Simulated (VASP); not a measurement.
Set up this calculation in VASP 6.6.1, as the native input.

| Item | Value |
| --- | --- |
| Task | electric field gradients |
| Functional | PBE |
| Potentials or basis | VASP PAW PBE potentials, release 64 (O) |
| Cutoff | 520 eV |
| k mesh | 18 × 18 × 18 |
| Occupations | fermi-dirac, width 0.03 eV |
| Spin | no spin polarisation |
| Dipole correction | no |
| Further INCAR settings | ALGO = Normal; EDIFF = 1e-08; NBANDS = 9 |

The structure of O lies in POSCAR:

```
O
1.0
    2.0234208013      0.0000000000      0.0000000000
    0.0000000000      2.0234208013      0.0000000000
    0.0000000000      0.0000000000      2.0234208013
O
1
Direct
    0.0000000000      0.0000000000      0.0000000000
```

This cell differs from its parent crystal: volume scaled by 1.04.

The input as run:

INCAR

```
PREC     = Accurate       # precision mode
ENCUT    = 520            # plane-wave cutoff, eV
EDIFF    = 1E-8           # SCF threshold, eV
ISMEAR   = -1             # smearing method
SIGMA    = 0.03           # smearing width, eV
LREAL    = F              # projectors in reciprocal space
LASPH    = T              # aspherical terms in the spheres
NELM     = 80             # most SCF steps
ALGO     = Normal         # electronic algorithm
ISIF     = 2              # what is computed and relaxed
LWAVE    = F              # write WAVECAR
LCHARG   = F              # write CHGCAR
GGA      = PE             # functional
LEFG     = T            
NBANDS   = 9              # bands
```

KPOINTS

```
Automatic mesh
0
Gamma
  18 18 18
```

Potentials or basis: VASP PAW PBE potentials, release 64 (O).

The run is started by

```sh
$ cat potpaw_PBE.64/O/POTCAR > POTCAR
$ mpirun -np 1 vasp_std > vasp.out
```

Results of the run:

The pressure is -6.6 GPa. The band gap on the k mesh is zero (band 3 reaches 3.98 eV, above the bottom of band 4 at -1.32 eV).

Caveat: without QUAD_EFG the Cq values of the log hold for a quadrupole moment of 1 mb, not for the nuclei.

It took 3.6 s on 1 thread of Intel(R) Xeon(R) 6975P-C (Granite Rapids), with other jobs on the host, peak memory 0.12 GiB.
